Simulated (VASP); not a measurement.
# Al2Si (P4/mmm) in VASP: notebook, part 3 of 3

VASP 6.6.1. The steps go on from the part before.

## (6) Single point, PBE

This run uses another cell than the first one, of 18.96 Å³/atom.

Contents of INCAR:

```
SYSTEM = Al2Si
ALGO     = Normal         ! electronic algorithm
EDIFF    = 1E-6           ! SCF threshold, eV
ENCUT    = 500            ! plane-wave cutoff, eV
GGA      = PE             ! functional
GGA_COMPAT= .False.      
ISIF     = 2              ! what is computed and relaxed
ISMEAR   = -5             ! smearing method
LASPH    = .True.         ! aspherical terms in the spheres
LCHARG   = .False.        ! write CHGCAR
LREAL    = .False.        ! projectors in reciprocal space
LWAVE    = .False.        ! write WAVECAR
NBANDS   = 12             ! bands
NELM     = 120            ! most SCF steps
PREC     = Accurate       ! precision mode
SIGMA    = 0.1            ! smearing width, eV
```

Contents of KPOINTS:

```
k-points
0
Gamma
  14 14 10
  0 0 0
```

Contents of POSCAR:

```
Al2Si
1.0
    3.2561603712      0.0000000000      0.0000000000
    0.0000000000      3.2561603712      0.0000000000
    0.0000000000      0.0000000000      5.3647665184
Al Si
2 1
Direct
    0.5000000000      0.5000000000      0.2566393284
    0.5000000000      0.5000000000      0.7433606716
    0.0000000000      0.0000000000      0.0000000000
```

Potentials or basis: VASP PAW PBE potentials, release 64 (Al, Si).

The run is started by

```console
$ cat potpaw_PBE.64/Al/POTCAR potpaw_PBE.64/Si/POTCAR > POTCAR
$ mpirun -np 1 vasp_std > vasp.out
```

OUTCAR:

```text
SYSTEM = Al2Si
   EDIFF = 1E-6
   ENCUT = 500
   GGA = PE
   ISIF = 2
   ISMEAR = -5
   LASPH = .True.
   LREAL = .False.
   NELM = 120
   PREC = Accurate

 ion  position               nearest neighbor table
   1  0.500  0.500  0.257-   2 2.61   3 2.68   3 2.68   3 2.68   3 2.68   2 2.75
   2  0.500  0.500  0.743-   1 2.61   3 2.68   3 2.68   3 2.68   3 2.68   1 2.75
   3  0.000  0.000  0.000-   1 2.68   2 2.68   1 2.68   2 2.68   1 2.68   2 2.68   1 2.68   2 2.68

  LATTYP: Found a simple tetragonal cell.
 ALAT       =     3.2561603712
 C/A-ratio  =     1.6475744149

  Lattice vectors:

 A1 = (   3.2561603712,   0.0000000000,   0.0000000000)
 A2 = (   0.0000000000,   3.2561603712,   0.0000000000)
 A3 = (   0.0000000000,   0.0000000000,   5.3647665184)

Analysis of symmetry for initial positions (statically):
=====================================================================
 Subroutine PRICEL returns:
 Original cell was already a primitive cell.

 Routine SETGRP: Setting up the symmetry group for a
 simple tetragonal supercell.

 Subroutine GETGRP returns: Found 16 space group operations
 (whereof 16 operations were pure point group operations)
 out of a pool of 16 trial point group operations.

The static configuration has the point symmetry D_4h.

Analysis of symmetry for dynamics (positions and initial velocities):
=====================================================================
 Subroutine PRICEL returns:
 Original cell was already a primitive cell.

 Routine SETGRP: Setting up the symmetry group for a
 simple tetragonal supercell.

 Subroutine GETGRP returns: Found 16 space group operations
 (whereof 16 operations were pure point group operations)
 out of a pool of 16 trial point group operations.

The dynamic configuration has the point symmetry D_4h.

 Subroutine INISYM returns: Found 16 space group operations
 (whereof 16 operations are pure point group operations),
 and found     1 'primitive' translations

----------------------------------------------------------------------------------------

                                     Primitive cell

  volume of cell :      56.8804

  direct lattice vectors                    reciprocal lattice vectors
     3.256160371  0.000000000  0.000000000     0.307110181  0.000000000  0.000000000
     0.000000000  3.256160371  0.000000000     0.000000000  0.307110181  0.000000000
     0.000000000  0.000000000  5.364766518     0.000000000  0.000000000  0.186401402

  length of vectors
     3.256160371  3.256160371  5.364766518     0.307110181  0.307110181  0.186401402

  position of ions in fractional coordinates (direct lattice)
     0.500000000  0.500000000  0.256639328
     0.500000000  0.500000000  0.743360672
     0.000000000  0.000000000  0.000000000

  ion indices of the primitive-cell ions
   primitive index   ion index
                 1           1
                 2           2
                 3           3

----------------------------------------------------------------------------------------

 KPOINTS: k-points

Automatic generation of k-mesh.
 Grid dimensions read from file:
 generate k-points for:   14   14   10

 Generating k-lattice:

  Cartesian coordinates                     Fractional coordinates (reciprocal lattice)
[... 46 lines left out ...]
   total plane-waves  NPLWV =  23040
   dimension x,y,z NGX =    24 NGY =   24 NGZ =   40
   dimension x,y,z NGXF=    48 NGYF=   48 NGZF=   80
   ions per type =               2   1
   NGX,Y,Z   is equivalent  to a cutoff of  12.25, 12.25, 12.40 a.u.
   NGXF,Y,Z  is equivalent  to a cutoff of  24.51, 24.51, 24.79 a.u.
 SYSTEM =  Al2Si
   PREC   = accura    normal or accurate (medium, high low for compatibility)
   ISTART =      0    job   : 0-new  1-cont  2-samecut
   ICHARG =      2    charge: 1-file 2-atom 10-const
   ISPIN  =      1    spin polarized calculation?
   LNONCOLLINEAR =      F non collinear calculations
   LSORBIT =      F    spin-orbit coupling
   LASPH  =      T    aspherical Exc in radial PAW
   ENCUT  =  500.0 eV  36.75 Ry    6.06 a.u.   5.94  5.94  9.78*2*pi/ulx,y,z
   NELM   =    120;   NELMIN=  2; NELMDL= -5     # of ELM steps
   EDIFF  = 0.1E-05   stopping-criterion for ELM
   LREAL  =      F    real-space projection
   EDIFFG = 0.1E-04   stopping-criterion for IOM
   NSW    =      0    number of steps for IOM
   IBRION =     -1    ionic relax: 0-MD 1-quasi-New 2-CG
   NFREE  =      0    steps in history (QN), initial steepest desc. (CG)
   ISIF   =      2    stress and relaxation
   ISYM   =      2    0-nonsym 1-usesym 2-fastsym
   POTIM  = 0.5000    time-step for ionic-motion
   TEBEG  =    0.0;   TEEND  =   0.0 temperature during run
   PSTRESS=    0.0 pullay stress
   NELECT =      10.0000    total number of electrons
   NUPDOWN=      -1.0000    fix difference up-down
   EMIN   =  10.00;   EMAX   =-10.00  energy-range for DOS
   EFERMI =   0.00;   METHOD = LEGACY
   ISMEAR =    -5;   SIGMA  =   0.10  broadening in eV -4-tet -1-fermi 0-gaus
   EFERMI_NEDOS =   21; number of points for ismear=-14 and -15
   IALGO  =     38    algorithm
   IMIX   =      4    mixing-type and parameters
     AMIX     =   0.40;   BMIX     =  1.00
     AMIX_MAG =   1.60;   BMIX_MAG =  1.00
  volume/ion in A,a.u.               =      18.96       127.95
  Fermi-wavevector in a.u.,A,eV,Ry     =   0.917108  1.733084 11.443696  0.841088
  Thomas-Fermi vector in A             =   2.042040
   LORBIT       =      0    0 simple, 1 ext, 2 COOP (PROOUT), +10 PAW based schemes
   GGA     = PE    functional components
   LHFCALC =     F    Hartree Fock is set to
   AEXX    =    0.0000 exact exchange contribution
   IVDW    =     0    specifies the selected vdW correction
   LEPSILON=     F    determine dielectric tensor
   LRPA    =     F    only Hartree local field effects (RPA)
 non-spin polarized calculation
 Fermi weights with tetrahedron method with Bloechl corrections
  energy-cutoff  :      500.00
  volume of cell :       56.88
 maximum number of plane-waves:      1488
 NGX is ok and might be reduce to    24

 number of electron      10.0000001 magnetization

 Free energy of the ion-electron system (eV)
  ---------------------------------------------------
  ext. energy  EPLUGINS =         0.00000000
  ---------------------------------------------------
  free energy    TOTEN  =       -12.12322220 eV

  energy without entropy =      -12.12322220  energy(sigma->0) =      -12.12322220

 E-fermi :   6.6129     XC(G=0):  -9.6418

 val. band max:        6.5847863843   @ k =   0.1429   0.0714   0.5000
 cond. band min:       6.4042894278   @ k =   0.5000   0.5000   0.2000
 fundamental gap:     -0.1804969565
 Fermi energy:         6.6129018430

 k-point     1 :       0.0000    0.0000    0.0000
  band No.  band energies     occupation
      1      -5.1489      2.00000
      2       0.7748      2.00000
      3       1.6514      2.00000
      4       7.0667      0.43150
      5       7.0667     -0.02094
      6       9.3683      0.00000
      7       9.5916      0.00000
      8      12.9364      0.00000
      9      12.9364      0.00000
     10      13.6106      0.00000
     11      14.1431      0.00000
     12      14.1431      0.00000
[... 331 lines left out ...]
 k-point    24 :       0.3571    0.2143    0.0000
  band No.  band energies     occupation
      1      -2.8157      2.00000
      2       1.0206      2.00000
      3       3.0665      2.00000
      4       3.7065      2.00000
      5       4.9103      2.00000
      6       6.9571      0.14304
      7       8.0287     -0.02694
      8       8.8324      0.00000
      9      10.5308      0.00000
     10      11.7261      0.00000
     11      14.2307      0.00000
     12      15.6205      0.00000

 [... further k-points ...]

------------------------ aborting loop because EDIFF is reached ----------------------------------------

  FORCE on cell =-STRESS in cart. coord.  units (eV):
  Direction    XX          YY          ZZ          XY          YZ          ZX
  --------------------------------------------------------------------------------------
  -------------------------------------------------------------------------------------
  Total       -0.0076273     -0.0076273     -0.0188597      0.0000000      0.0000000      0.0000000
  in kB       -0.2148422     -0.2148422     -0.5312301      0.0000000      0.0000000      0.0000000
  external PRESSURE =      -0.3203049 kB  Pullay stress =       0.0000000 kB

 VOLUME and BASIS-vectors are now :
 -----------------------------------------------------------------------------
  energy-cutoff  :      500.00
  volume of cell :       56.88
      direct lattice vectors                 reciprocal lattice vectors
     3.256160371  0.000000000  0.000000000     0.307110181  0.000000000  0.000000000
     0.000000000  3.256160371  0.000000000     0.000000000  0.307110181  0.000000000
     0.000000000  0.000000000  5.364766518     0.000000000  0.000000000  0.186401402

 POSITION                                       TOTAL-FORCE (eV/Angst)
 -----------------------------------------------------------------------------------
      1.62808      1.62808      1.37681         0.000000      0.000000     -0.001749
      1.62808      1.62808      3.98796         0.000000     -0.000000      0.001749
      0.00000      0.00000      0.00000         0.000000      0.000000      0.000000
 -----------------------------------------------------------------------------------
    total drift:                               -0.000000     -0.000000      0.000000

  FREE ENERGIE OF THE ION-ELECTRON SYSTEM (eV)
  ---------------------------------------------------
  free  energy   TOTEN  =       -12.1232222048 eV

  energy  without entropy=      -12.1232222048  energy(sigma->0) =      -12.12322220
```

Wall time 72 s (1 thread of Intel Xeon 8259CL, shared host); peak memory 0.26 GiB.

What came out:

- Free energy: -12.1232 eV
- Pressure: 0.0 GPa
- Band gap on the k mesh: zero (bands 5 and 6 overlap by 4.88 eV)

Caveat: tetrahedron occupations give inexact forces and stress in metals.

## (7) Summary

| task | cell | k mesh | smearing | gap on the mesh (eV) | pressure (GPa) | largest force (eV/Å) |
| --- | --- | --- | --- | --- | --- | --- |
| single point | a = 2.734, b = 2.734, c = 5.667 Å, 3 atoms, atomic positions A | 6 × 6 × 4 | gaussian 0.1 eV | none | 23.1 | 0.71 |
| single point | a = 3.195, b = 3.195, c = 5.438 Å, 3 atoms, atomic positions B | 6 × 6 × 4 | gaussian 0.1 eV | none | 0.0 | - |
| relaxation of cell and atoms | relaxed from a = 2.734, b = 2.734, c = 5.667 Å, 3 atoms, atomic positions A | 6 × 6 × 4 | gaussian 0.1 eV | none | -0.2 | 0.03 |
| single point | a = 3.257, b = 3.257, c = 5.361 Å, 3 atoms, atomic positions C | 14 × 14 × 10 | gaussian 0.1 eV | none | 0.0 | - |
| single point | a = 3.256, b = 3.256, c = 5.365 Å, 3 atoms, atomic positions D | 14 × 14 × 10 | tetrahedron | none | 0.0 | - |

Alike in all rows: level PBE; potentials or basis VASP PAW PBE potentials, release 64 (Al, Si); no spin polarisation; cutoff (eV) 500.

Caveats: some runs use coarse meshes; the volume moved by over 15 % at a fixed basis, so the end points are rough (at least some runs); tetrahedron occupations give inexact forces and stress in metals (at least some runs).

Absolute energies hang on the potentials; compare differences alone.

The gap in the log of VASP goes by the Fermi energy; the results here count the filled bands.